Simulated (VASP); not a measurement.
Set up this calculation in VASP 6.6.1, as the native input.

```yaml
Task: single point
Functional: PBEsol
Dispersion: D3(BJ)
Potentials_or_basis: VASP PAW PBE potentials, release 64 (Se, W_sv)
Cutoff: 400 eV
k_mesh: 12 × 12 × 1
Occupations: gaussian, width 0.03 eV
Spin: no spin polarisation
Dipole_correction: yes
Further_INCAR_settings: ALGO = Normal; EDIFF = 1e-06; NBANDS = 20; NELMDL = -8
```

The structure of WSe2 lies in POSCAR:

```
WSe2
1.0
    3.2404416959      0.0000000000      0.0000000000
   -1.6202208480      2.8063048282      0.0000000000
    0.0000000000      0.0000000000     30.5199999966
Se W
2 1
Direct
    0.6666666667      0.3333333333      0.2293356853
    0.6666666667      0.3333333333      0.3394716542
    0.3333333333      0.6666666667      0.2844036698
```

The input as run:

INCAR

```
SYSTEM = WSe2
PREC = Accurate
ENCUT = 400
EDIFF = 1E-6
ISMEAR = 0
SIGMA = 0.03
LREAL = .False.
LASPH = .True.
NELM = 120
ALGO = Normal
ISIF = 2
LWAVE = .False.
LCHARG = .True.
LDIPOL = .True.
IDIPOL = 3
DIPOL = 0.5 0.5 0.284
GGA = PS
IVDW = 12
LELF = .True.
LVHAR = .True.
LVACPOTAV = .True.
NBANDS = 20
GGA_COMPAT = .False.
NELMDL = -8
```

KPOINTS

```
Automatic mesh
0
Gamma
  12 12 1
  0 0 0
```

Potentials or basis: VASP PAW PBE potentials, release 64 (Se, W_sv).

Command:

```sh
$ cat potpaw_PBE.64/Se/POTCAR potpaw_PBE.64/W_sv/POTCAR > POTCAR
$ mpirun -np 1 vasp_std > vasp.out
```

Results of the run:

| Item | Value |
| --- | --- |
| Largest force | 0.065 eV/Å |
| Band gap on the k mesh | 1.65 eV (least direct gap 1.81 eV) |
| Dispersion energy per atom | -0.292 eV |

Caveat: the PAW data sets were made with another functional, which shifts forces and pressure a little; spin-orbit coupling is left out, which moves the levels of the heavy elements.

Run time: 2.8 min on 1 thread of Intel Xeon 8481C (shared host), peak memory 0.36 GiB.
